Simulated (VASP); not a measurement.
# TiSe (Pm-3m) in VASP: further runs

TiSe is run at these levels: PBE+U; tasks: single point.

Program: VASP 6.6.1. These are calculated values, not measurements. Logs are shortened: lines on timing, memory, paths and dates and some standing lists are left out, and cuts for length are marked.

**1. The cell of the first run**

It takes space group Pm-3m (No. 221, cubic). The conventional cell has a = 3.403 Å, b = 3.403 Å, c = 3.403 Å, α = 90.00°, β = 90.00°, γ = 90.00°. Ti (site symmetry m-3m) has 8 Se at 2.95 Å and 6 Ti at 3.40 Å within 3.9 Å. Within 3.9 Å of Se (site symmetry m-3m) lie 8 Ti at 2.95 Å and 6 Se at 3.40 Å.

**2. Single point, PBE+U, collinear spin, ferrimagnetic start**

File INCAR:

```
  PREC = Accurate
  ENCUT = 500
  EDIFF = 1E-6
  ISMEAR = 0
  SIGMA = 0.05
  LREAL = False
  LASPH = True
  NELM = 200
  ALGO = Normal
  ISIF = 2
  LWAVE = False
  LCHARG = False
  ISPIN = 2
  MAGMOM = 1.92 -0.04
  LORBIT = 11
  LMAXMIX = 4
  LDAU = True
  LDAUTYPE = 2
  LDAUL = 2 -1
  LDAUU = 7 0
  LDAUJ = 0 0
  LDAUPRINT = 1
  GGA = PE
  NBANDS = 20
  GGA_COMPAT = False
```

File KPOINTS:

```
Automatic mesh
0
Gamma
  6 6 6
```

File POSCAR:

```
TiSe
1.0
    3.4034008100      0.0000000000      0.0000000000
    0.0000000000      3.4034008100      0.0000000000
    0.0000000000      0.0000000000      3.4034008100
Ti Se
1 1
Direct
    0.0000000000      0.0000000000      0.0000000000
    0.5000000000      0.5000000000      0.5000000000
```

Potentials or basis: VASP PAW PBE potentials, release 64 (Ti_sv, Se).

Run with:

```console
cat potpaw_PBE.64/Ti_sv/POTCAR potpaw_PBE.64/Se/POTCAR > POTCAR
mpirun -np 1 vasp_std > vasp.out
```

OUTCAR:

```text
PREC = Accurate
   ENCUT = 500
   EDIFF = 1E-6
   ISMEAR = 0
   LREAL = False
   LASPH = True
   NELM = 200
   ISIF = 2
   ISPIN = 2
   LORBIT = 11
   GGA = PE

 ion  position               nearest neighbor table
   1  0.000  0.000  0.000-
   2  0.500  0.500  0.500-

  LATTYP: Found a simple cubic cell.
 ALAT       =     3.4034008100

  Lattice vectors:

 A1 = (   3.4034008100,   0.0000000000,   0.0000000000)
 A2 = (   0.0000000000,   3.4034008100,   0.0000000000)
 A3 = (   0.0000000000,   0.0000000000,   3.4034008100)

Analysis of symmetry for initial positions (statically):
=====================================================================
 Subroutine PRICEL returns:
 Original cell was already a primitive cell.

 Routine SETGRP: Setting up the symmetry group for a
 simple cubic supercell.

 Subroutine GETGRP returns: Found 48 space group operations
 (whereof 48 operations were pure point group operations)
 out of a pool of 48 trial point group operations.

The static configuration has the point symmetry O_h .

Analysis of symmetry for dynamics (positions and initial velocities):
=====================================================================
 Subroutine PRICEL returns:
 Original cell was already a primitive cell.

 Routine SETGRP: Setting up the symmetry group for a
 simple cubic supercell.

 Subroutine GETGRP returns: Found 48 space group operations
 (whereof 48 operations were pure point group operations)
 out of a pool of 48 trial point group operations.

The dynamic configuration has the point symmetry O_h .

Analysis of structural, dynamic, and magnetic symmetry:
=====================================================================
 Subroutine PRICEL returns:
 Original cell was already a primitive cell.

 Routine SETGRP: Setting up the symmetry group for a
 simple cubic supercell.

 Subroutine GETGRP returns: Found 48 space group operations
 (whereof 48 operations were pure point group operations)
 out of a pool of 48 trial point group operations.

The overall configuration has the point symmetry O_h .

[... 162 lines left out ...]
  o =  0.0364  v =  0.0000  0.0000  0.0000  0.0000  0.0000  1.0000  0.0000  0.0000  0.0000  0.0000      0.0000  0.0000  0.0000  0.0000  0.0000  0.0000  0.0000  0.0000  0.0000  0.0000
  o =  0.0479  v =  0.0000  0.4964 -0.0000 -0.8681  0.0000  0.0000  0.0000  0.0000  0.0000  0.0000      0.0000  0.0000  0.0000  0.0000  0.0000  0.0000  0.0000  0.0000  0.0000  0.0000
  o =  0.0479  v =  1.0000  0.0000  0.0000  0.0000  0.0000  0.0000  0.0000  0.0000  0.0000  0.0000      0.0000  0.0000  0.0000  0.0000  0.0000  0.0000  0.0000  0.0000  0.0000  0.0000
  o =  0.0479  v =  0.0000 -0.8681  0.0000 -0.4964  0.0000  0.0000  0.0000  0.0000  0.0000  0.0000      0.0000  0.0000  0.0000  0.0000  0.0000  0.0000  0.0000  0.0000  0.0000  0.0000
  o =  0.8406  v =  0.0000  0.0000  0.9917  0.0000  0.1285  0.0000  0.0000  0.0000  0.0000  0.0000      0.0000  0.0000  0.0000  0.0000  0.0000  0.0000  0.0000  0.0000  0.0000  0.0000
  o =  0.8406  v =  0.0000 -0.0000 -0.1285  0.0000  0.9917  0.0000  0.0000  0.0000  0.0000  0.0000      0.0000  0.0000  0.0000  0.0000  0.0000  0.0000  0.0000  0.0000  0.0000  0.0000

 number of electron      18.0000011 magnetization       1.9994075

 Free energy of the ion-electron system (eV)
  ---------------------------------------------------
  ext. energy  EPLUGINS =         0.00000000
  ---------------------------------------------------
  free energy    TOTEN  =        -9.61812939 eV

  energy without entropy =       -9.61807654  energy(sigma->0) =       -9.61810297

 E-fermi :   7.3359     XC(G=0): -10.5853

 val. band max:        7.2649526195   @ k =   0.5000   0.5000   0.0000
 cond. band min:       7.4067791276   @ k =   0.5000   0.5000   0.0000
 fundamental gap:      0.1418265080
 Fermi energy:         7.3359425712

 spin component 1

 k-point     1 :       0.0000    0.0000    0.0000
  band No.  band energies     occupation
      1     -50.7787      1.00000
      2     -27.0419      1.00000
      3     -27.0418      1.00000
      4     -27.0417      1.00000
      5      -7.2136      1.00000
      6       3.3960      1.00000
[... 436 lines left out ...]
      6       2.5502      1.00000
[... 12 lines left out ...]
     19      26.1739      0.00000
     20      26.1739      0.00000
 Fermi energy:         7.3359425712

 spin component 2

 k-point     1 :       0.0000    0.0000    0.0000
  band No.  band energies     occupation
      1     -49.1605      1.00000
      2     -25.4281      1.00000
      3     -25.4281      1.00000
      4     -25.4280      1.00000
      5      -7.1659      1.00000
      6       5.8716      1.00000
[... 449 lines left out ...]
     19      26.3138      0.00000
     20      26.3138      0.00000

------------------------ aborting loop because EDIFF is reached ----------------------------------------

  FORCE on cell =-STRESS in cart. coord.  units (eV):
  Direction    XX          YY          ZZ          XY          YZ          ZX
  --------------------------------------------------------------------------------------
  -------------------------------------------------------------------------------------
  Total        1.5888739      1.5888739      1.5888739     -0.0000000     -0.0000000      0.0000000
  in kB       64.5744493     64.5744493     64.5744493     -0.0000000     -0.0000000      0.0000000
  external PRESSURE =      64.5744493 kB  Pullay stress =       0.0000000 kB

 VOLUME and BASIS-vectors are now :
 -----------------------------------------------------------------------------
  energy-cutoff  :      500.00
  volume of cell :       39.42
      direct lattice vectors                 reciprocal lattice vectors
     3.403400810  0.000000000  0.000000000     0.293823753  0.000000000  0.000000000
     0.000000000  3.403400810  0.000000000     0.000000000  0.293823753  0.000000000
     0.000000000  0.000000000  3.403400810     0.000000000  0.000000000  0.293823753

 POSITION                                       TOTAL-FORCE (eV/Angst)
 -----------------------------------------------------------------------------------
      0.00000      0.00000      0.00000         0.000000      0.000000      0.000000
      1.70170      1.70170      1.70170         0.000000      0.000000      0.000000
 -----------------------------------------------------------------------------------
    total drift:                               -0.000000      0.000000     -0.000000

  FREE ENERGIE OF THE ION-ELECTRON SYSTEM (eV)
  ---------------------------------------------------
  free  energy   TOTEN  =        -9.6181293909 eV

  energy  without entropy=       -9.6180765447  energy(sigma->0) =       -9.61810297

 total charge

# of ion       s       p       d       tot
------------------------------------------
    1        2.107   6.035   1.932  10.074
    2        1.447   2.482   0.022   3.951
--------------------------------------------------
tot          3.554   8.517   1.954  14.026

 magnetization (x)

# of ion       s       p       d       tot
------------------------------------------
    1        0.016   0.014   1.693   1.723
    2        0.000  -0.033   0.005  -0.028
--------------------------------------------------
tot          0.016  -0.019   1.698   1.694
```

stdout:

```text
POSCAR found type information on POSCAR TiSe
 POSCAR found :  2 types and       2 ions
 scaLAPACK will be used
 LDA part: xc-table for (Slater+PW92), standard interpolation
 POSCAR, INCAR and KPOINTS ok, starting setup
 FFT: planning ... GRIDC
 FFT: planning ... GRID_SOFT
 FFT: planning ... GRID
 WAVECAR not read
 entering main loop
```

It took 39 s on 1 thread of Intel Xeon Platinum 8488C (Sapphire Rapids), shared host; peak memory 0.18 GiB.

What came out:

* Free energy: -9.6181 eV
* Pressure: 6.5 GPa
* Band gap on the k mesh: 0.14 eV, direct
* Net moment: 2.00 μB per cell
* Site moments: Ti +1.72; Se -0.03 μB
* Valence electrons inside the program's atomic spheres: Ti 10.07; Se 3.95

Eigenvalues of the final occupation matrices:
```
    site  spin  trace               eigenvalues
site 1 d     1   1.82  0.05 0.05 0.05 0.84 0.84
site 1 d     2   0.12  0.01 0.01 0.04 0.04 0.04
```

**3. Single point, PBE+U, collinear spin, ferrimagnetic start**

File INCAR:

```
SYSTEM = TiSe
ALGO = Normal
EDIFF = 1E-6
ENCUT = 500
GGA = PE
GGA_COMPAT = .FALSE.
ISIF = 2
ISMEAR = 0
ISPIN = 2
LASPH = .TRUE.
LCHARG = .TRUE.
LDAU = .TRUE.
LDAUJ = 0 0
LDAUL = 2 -1
LDAUPRINT = 1
LDAUTYPE = 2
LDAUU = 7 0
LELF = .TRUE.
LMAXMIX = 4
LORBIT = 11
LREAL = .FALSE.
LVHAR = .TRUE.
LWAVE = .FALSE.
MAGMOM = 1.94 -0.1
NBANDS = 20
NELM = 200
PREC = Accurate
SIGMA = 0.05
```

File KPOINTS:

```
k-points
0
G
  6 6 6
  0 0 0
```

POSCAR is that of step 2.

Potentials or basis: VASP PAW PBE potentials, release 64 (Ti_sv, Se).

Run with:

```console
cat potpaw_PBE.64/Ti_sv/POTCAR potpaw_PBE.64/Se/POTCAR > POTCAR
mpirun -np 1 vasp_std > vasp.out
```

Run time: 34 s. Hardware: 1 thread of Intel Xeon Platinum 8488C (Sapphire Rapids), shared host; peak memory 0.18 GiB.

The run converged. Its results:

| Quantity | Value |
| --- | --- |
| Free energy | -9.6181 eV |
| Pressure | 6.5 GPa |
| Net moment | 2.00 μB per cell |
| Site moments | Ti +1.72; Se -0.03 μB |
| Valence electrons inside the program's atomic spheres | Ti 10.07; Se 3.95 |

Levels at points of the mesh, in eV from the Fermi level:
Spin up:
```tsv
k point	band 8	band 9	band 10	band 11	band 12	band 13
(0.00, 0.00, 0.00)	-1.48	-1.48	-1.48	1.03	3.51	3.51
(0.50, 0.00, 0.00)	-1.58	-1.50	-1.50	3.72	3.72	4.74
(0.50, 0.50, 0.00)	-3.67	-1.70	-0.07	1.67	2.38	2.38
(0.50, 0.50, 0.50)	-4.79	-1.67	-1.67	1.84	1.84	1.84
```
Spin down:
```csv
k point,band 4,band 5,band 6,band 7,band 8,band 9,band 10,band 11,band 12,band 13
"(0.00, 0.00, 0.00)",-32.76,-14.50,-1.46,-1.46,-1.46,1.44,1.44,1.98,4.39,4.39
"(0.50, 0.00, 0.00)",-32.76,-13.46,-6.56,-1.39,-1.39,2.87,4.49,4.65,5.52,5.52
"(0.50, 0.50, 0.00)",-32.75,-12.80,-5.03,-5.03,-0.12,0.07,3.15,3.15,3.24,6.41
"(0.50, 0.50, 0.50)",-32.82,-11.94,-4.70,-4.70,-4.70,2.63,2.63,2.63,5.97,5.97
```

Eigenvalues of the final occupation matrices:
| site | spin | trace | eigenvalues |
| --- | --- | --- | --- |
| site 1 d | 1 | 1.83 | 0.05 0.05 0.05 0.84 0.84 |
| site 1 d | 2 | 0.12 | 0.01 0.01 0.04 0.04 0.04 |

**4. Single point, PBE+U, collinear spin, ferrimagnetic start**

File INCAR:

```
SYSTEM = TiSe
PREC = Accurate ; ENCUT = 500
EDIFF = 1E-6 ; ISMEAR = 0
SIGMA = 0.05 ; LREAL = .FALSE.
LASPH = .TRUE. ; NELM = 200
ALGO = Normal ; ISIF = 2
LWAVE = .FALSE. ; LCHARG = .TRUE.
ISPIN = 2 ; MAGMOM = 2.18 -0.35
LORBIT = 11 ; LMAXMIX = 4
LDAU = .TRUE. ; LDAUTYPE = 2
LDAUL = 2 -1 ; LDAUU = 7 0
LDAUJ = 0 0 ; LDAUPRINT = 1
GGA = PE ; LELF = .TRUE.
LVHAR = .TRUE. ; NBANDS = 20
GGA_COMPAT = .FALSE.
```

File KPOINTS:

```
Automatic mesh
0
G
  6 6 6
  0 0 0
```

POSCAR is that of step 3.

Run with:

```console
cat potpaw_PBE.64/Ti_sv/POTCAR potpaw_PBE.64/Se/POTCAR > POTCAR
mpirun -np 1 vasp_std > vasp.out
```

Wall time 33 s (1 thread of Intel Xeon Platinum 8488C (Sapphire Rapids), shared host); peak memory 0.18 GiB.

It converged, with:

| Quantity | Value |
| --- | --- |
| Free energy | -9.6181 eV |
| Pressure | 6.5 GPa |
| Net moment | 2.00 μB per cell |
| Site moments | Ti +1.72; Se -0.03 μB |
| Valence electrons inside the program's atomic spheres | Ti 10.07; Se 3.95 |

Levels at points of the mesh, in eV from the Fermi level:
Spin up:
| k point | band 8 | band 9 | band 10 | band 11 | band 12 | band 13 |
| --- | --- | --- | --- | --- | --- | --- |
| (0.00, 0.00, 0.00) | -1.48 | -1.48 | -1.48 | 1.03 | 3.51 | 3.51 |
| (0.50, 0.00, 0.00) | -1.58 | -1.50 | -1.50 | 3.72 | 3.72 | 4.74 |
| (0.50, 0.50, 0.00) | -3.67 | -1.70 | -0.07 | 1.67 | 2.38 | 2.38 |
| (0.50, 0.50, 0.50) | -4.79 | -1.67 | -1.67 | 1.84 | 1.84 | 1.84 |
Spin down:
```csv
k point,band 6,band 7,band 8,band 9,band 10,band 11
"(0.00, 0.00, 0.00)",-1.46,-1.46,-1.46,1.44,1.44,1.98
"(0.50, 0.00, 0.00)",-6.56,-1.39,-1.39,2.87,4.49,4.65
"(0.50, 0.50, 0.00)",-5.03,-5.03,-0.12,0.07,3.15,3.15
"(0.50, 0.50, 0.50)",-4.70,-4.70,-4.70,2.63,2.63,2.63
```

Eigenvalues of the final occupation matrices:
```
    site  spin  trace               eigenvalues
site 1 d     1   1.83  0.05 0.05 0.05 0.84 0.84
site 1 d     2   0.12  0.01 0.01 0.04 0.04 0.04
```
